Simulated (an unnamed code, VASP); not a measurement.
# MoSe: VASP beside the unnamed code

INCAR

```
SYSTEM = MoSe
ALGO = Normal ; EDIFF = 1E-6
ENCUT = 500 ; GGA = PS
GGA_COMPAT = .FALSE. ; ISIF = 2
ISMEAR = 0 ; LASPH = .TRUE.
LCHARG = .FALSE. ; LREAL = .FALSE.
LWAVE = .FALSE. ; NBANDS = 17
NELM = 120 ; PREC = Accurate
SIGMA = 0.1
```

Contents of KPOINTS:

```
k-points
0
G
  14 14 14
  0 0 0
```

File POSCAR:

```
MoSe
1.0
    3.2268572713      0.0000000000      0.0000000000
    0.0000000000      3.2268572713      0.0000000000
    0.0000000000      0.0000000000      3.2268572713
Mo Se
1 1
Direct
    0.0000000000      0.0000000000      0.0000000000
    0.5000000000      0.5000000000      0.5000000000
```

Input for the unnamed code:

```yaml
crystal:
  lattice:
    - [3.2268572713, 0.0, 0.0]
    - [0.0, 3.2268572713, 0.0]
    - [0.0, 0.0, 3.2268572713]
  atoms:
    - { symbol: Mo, position: [0.0, 0.0, 0.0] }
    - { symbol: Se, position: [0.5, 0.5, 0.5] }
basis:
  ecutwfc: 420
kpoints:
  mp_grid: { grid: [14, 14, 14] }
hamiltonian:
  xc: pbesol
scf:
  occupations: { method: gaussian, width: 0.1 }
  lower_state_search: "off"
output:
  forces: true
  stress: true
  eigenvalues: true
```

Alike in both runs: task single point; functional PBEsol; k mesh 14 × 14 × 14; occupations gaussian, width 0.1 eV; no spin polarisation.

|  | VASP | unnamed code |
| --- | --- | --- |
| version | VASP 6.6.1 | unnamed code |
| potentials or method | VASP PAW PBE potentials, release 64 (Mo_sv, Se) | scalar-relativistic, plane waves, PAW |
| plane-wave cutoff (eV) | 500 | 420 |
| valence electrons in the cell | 20 | 30 |

VASP gave:

| Quantity | Value |
| --- | --- |
| gap on the k mesh at the Fermi level (eV) | none |
| pressure (GPa) | -17.4 |

**Question.** Which values does the unnamed code return?

**Answer.** gap on the k mesh at the Fermi level (eV): none; pressure (GPa): -17.7.

VASP's potentials were made for PBE, not for PBEsol. A gap of «none» marks a metal or a gap that the smearing closes. VASP's potentials hold 20 valence electrons a cell and the unnamed code's 30, so a difference there can come from the potentials and not from the codes.

Run times:

|  | VASP | unnamed code |
| --- | --- | --- |
| wall time | not given | 3.8 s |
| run on | 1 core | 1 thread |
| processor | Intel Xeon (Emerald Rapids) | Intel Xeon Platinum 8259CL (Skylake/Cascade Lake) |
| launch command | `mpirun -np 1 vasp_std > vasp.out` | `dft run input.yaml --threads 1 --pin off --max-ram 2560MiB --backend cpu --events-out ev --progress --plain --runs-dir out` |

Each run was timed once on a shared host, so it is rough. A run may also have computed things that aren't shown. The unnamed code was a development build.
